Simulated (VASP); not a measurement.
A run of VASP 6.6.1 is set up as follows.

File INCAR:

```
  PREC = Accurate
  ENCUT = 520
  EDIFF = 1E-6
  ISMEAR = 0
  SIGMA = 0.04
  LREAL = F
  LASPH = T
  NELM = 120
  ALGO = Normal
  ISIF = 2
  LWAVE = F
  LCHARG = F
  LDIPOL = T
  IDIPOL = 3
  DIPOL = 0.5 0.5 0.619
  GGA = CA
  NBANDS = 26
  GGA_COMPAT = F
  NELMDL = -8
```

File KPOINTS:

```
Automatic mesh
0
Gamma
  12 12 1
```

File POSCAR:

```
Hf2CO2
1.0
    3.2023541293      0.0000000000      0.0000000000
   -1.6011770646      2.7733200279      0.0000000000
    0.0000000000      0.0000000000     25.7800000000
O Hf C
2 2 1
Direct
    0.0000000000      0.0000000000      0.5308201837
    0.3333333333      0.6666666667      0.7081062227
    0.3333333333      0.6666666667      0.5666526875
    0.0000000000      0.0000000000      0.6722951054
    0.6666666667      0.3333333333      0.6194639037
```

Potentials or basis: VASP PAW LDA potentials, release 64 (O, Hf_pv, C).

Command:

```console
$ cat potpaw_LDA.64/O/POTCAR potpaw_LDA.64/Hf_pv/POTCAR potpaw_LDA.64/C/POTCAR > POTCAR
$ mpirun -np 1 vasp_std > vasp.out
```

Predict the largest force.

0.150 eV/Å.

Predict the band gap on the k mesh.

0.89 eV (least direct gap 2.01 eV).

Forces in eV/Å, atoms in the order of the input:
```
O    0.000  0.000  0.150
O    0.000  0.000 -0.142
Hf   0.000  0.000 -0.135
Hf   0.000  0.000  0.122
C    0.000  0.000  0.006
```

Caveat: spin-orbit coupling is left out, which moves the levels of the heavy elements.

Run time: the LDA single point behind this (5 atoms in its input) took 93 s of wall time on one MPI rank of Intel Xeon 6975P-C (Granite Rapids). The host was shared with other jobs.
